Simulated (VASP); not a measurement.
Set up this calculation in VASP 6.6.1, as the native input.

```yaml
Task: relaxation of cell and atoms
Functional: PBE
Potentials_or_basis: VASP PAW PBE potentials, release 64 (Ti_sv, Al)
Cutoff: 600 eV
k_mesh: 6 × 6 × 4
Occupations: gaussian, width 0.2 eV
Spin: no spin polarisation
Dipole_correction: no
Further_INCAR_settings: ALGO = Fast; EDIFF = 1e-06; IBRION = 2; EDIFFG = -0.025; NSW = 80; ISIF = 3
```

The structure of TiAl3 lies in POSCAR:

```
TiAl3
1.0
    0.0325864225      4.0378364277      0.0101503517
    0.0081619549      0.0101503517      3.9544470392
    7.7971403226      0.0651728449      0.0163239097
Ti Al
2 6
Direct
    0.4889181050      0.4886373496      0.2547797580
    0.4872370895      0.5164920860      0.7514108778
    0.5143963576     -0.0021789328      0.5047291070
    0.4996812225      0.0043413170     -0.0020031305
   -0.0103539989      0.0008195012      0.2492927867
    0.0147726963     -0.0069241939      0.7515308521
    0.0036588447      0.5149833173      0.4943675605
    0.0016896833      0.4838295555      0.9958921885
```

The input as run:

INCAR

```
  ALGO = Fast
  EDIFF = 1E-6
  EDIFFG = -0.025
  ENCUT = 600
  GGA = PE
  IBRION = 2
  ISIF = 3
  ISMEAR = 0
  LASPH = True
  LCHARG = False
  LREAL = False
  LWAVE = False
  NELM = 60
  NSW = 80
  PREC = Accurate
  SIGMA = 0.2
```

KPOINTS

```
k-points
0
Gamma
  6 6 4
```

Potentials or basis: VASP PAW PBE potentials, release 64 (Ti_sv, Al).

Run with:

```sh
$ cat potpaw_PBE.64/Ti_sv/POTCAR potpaw_PBE.64/Al/POTCAR > POTCAR
$ mpirun -np 1 vasp_std > vasp.out
```

Results of the run:

- Relaxed volume: 15.79 Å³/atom
- Relaxed cell: a = 3.991 Å, b = 3.989 Å, c = 7.933 Å, α = 90.02°, β = 90.03°, γ = 90.03°
- Space group after relaxing (to 0.1 Å): Pm-3m (No. 221)
- Energy gained by relaxing: 25.2 meV/atom
- Ionic steps: 10
- Pressure after relaxing: -0.1 GPa
- Largest force after relaxing: 0.021 eV/Å
- Band gap on the k mesh: zero (bands 21 and 22 overlap by 2.90 eV)

It took 43 min on 1 thread of Intel(R) Xeon(R) 6975P-C (Granite Rapids), on a shared host, peak memory 0.47 GiB.
